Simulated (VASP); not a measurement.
KTaO3: single point with r2SCAN

KTaO3:

```
K Ta O
1.0
     4.18745   -0.83749   -0.83749
    -0.83749    4.18745   -0.83749
    -0.83749   -0.83749    4.18745
K Ta O
1 1 3
Direct
  0.50000 0.50000 0.50000
  0.00000 0.00000 0.00000
  0.50000 0.00000 0.00000
  0.00000 0.50000 0.00000
  0.00000 0.00000 0.50000
```

This cell differs from its parent crystal: ratio of the length along [111] to the lengths across it x 0.5, volume and fractional coordinates fixed.

| Quantity | Value |
| --- | --- |
| Program | VASP 6.6.1 |
| Task | single point |
| Functional | r2SCAN |
| Potentials or basis | VASP PAW PBE potentials, release 64 (K_sv, Ta_pv, O) |
| Cutoff | 520 eV |
| k mesh | 6 × 6 × 6 |
| Occupations | gaussian, width 0.05 eV |
| Spin | no spin polarisation |

The pressure is 7.0 GPa and the band gap on the k mesh is zero (bands 19 and 20 overlap by 0.89 eV).

Stress tensor (GPa, compression positive):
```
 7.03 45.41 45.41
45.41  7.03 45.41
45.41 45.41  7.03
```

Levels at points of the mesh, in eV from the Fermi level:
```csv
k point,band 16,band 17,band 18,band 19,band 20,band 21,band 22,band 23
"(0.00, 0.00, 0.00)",-2.23,-1.08,-1.08,-0.67,-0.59,0.24,0.24,2.90
"(0.50, 0.00, 0.00)",-2.47,-2.46,-1.57,-0.10,1.72,1.84,3.67,4.09
"(0.50, 0.00, 0.50)",-2.20,-1.98,-1.88,-0.24,-0.11,1.14,1.81,4.29
"(0.50, 0.50, 0.50)",-1.68,-0.30,-0.30,0.30,2.99,2.99,5.92,7.10
```

Run time: 72 s on 1 thread of Intel(R) Xeon(R) 6975P-C (Granite Rapids), on a shared host, peak memory 0.22 GiB.

Caveat: the cell stands under pressure; the PAW data sets were made with another functional, which shifts forces and pressure a little; spin-orbit coupling is left out, which moves the levels of the heavy elements.
